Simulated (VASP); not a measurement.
Here is a VASP 6.6.1 calculation.

File INCAR:

```
SYSTEM = InP
PREC     = Accurate       ! precision mode
ENCUT    = 400            ! plane-wave cutoff, eV
EDIFF    = 1E-6           ! SCF threshold, eV
ISMEAR   = 0              ! smearing method
SIGMA    = 0.02           ! smearing width, eV
LREAL    = .False.        ! projectors in reciprocal space
LASPH    = .True.         ! aspherical terms in the spheres
NELM     = 120            ! most SCF steps
ALGO     = Normal         ! electronic algorithm
ISIF     = 2              ! what is computed and relaxed
LWAVE    = .False.        ! write WAVECAR
LCHARG   = .True.         ! write CHGCAR
LDIPOL   = .True.       
IDIPOL   = 3            
DIPOL    = 0.5 0.5 0.500
GGA      = PE             ! functional
LELF     = .True.         ! ELF
LVHAR    = .True.       
LVACPOTAV= .True.       
NBANDS   = 16             ! bands
GGA_COMPAT= .False.      
NELMDL   = -8
```

The input KPOINTS:

```
regular mesh
0
Gamma
  9 9 1
  0 0 0
```

Contents of POSCAR:

```
InP
1.0
    4.0940000000      0.0000000000      0.0000000000
   -2.0470000000      3.5455080031      0.0000000000
    0.0000000000      0.0000000000     28.0000000000
In P
1 1
Direct
    0.3333333333      0.6666666667      0.5153035714
    0.6666666667      0.3333333333      0.4846964286
```

Potentials or basis: VASP PAW PBE potentials, release 64 (In_d, P).

Launch:

```bash
$ cat potpaw_PBE.64/In_d/POTCAR potpaw_PBE.64/P/POTCAR > POTCAR
$ mpirun -np 1 vasp_std > vasp.out
```

What does it give for the largest force?

0.755 eV/Å.

What does it give for the band gap on the k mesh?

1.23 eV (least direct gap 1.38 eV).

Forces on the atoms (eV/Å):
```
In   0.000  0.000 -0.755
P    0.000  0.000  0.755
```

Caveat: spin-orbit coupling is left out, which moves the levels of the heavy elements.

Run time: the PBE single point behind this (2 atoms in its input) took 76 s (wall time) on one MPI rank of Intel Xeon 8481C. The host was shared with other jobs, which can slow a run.
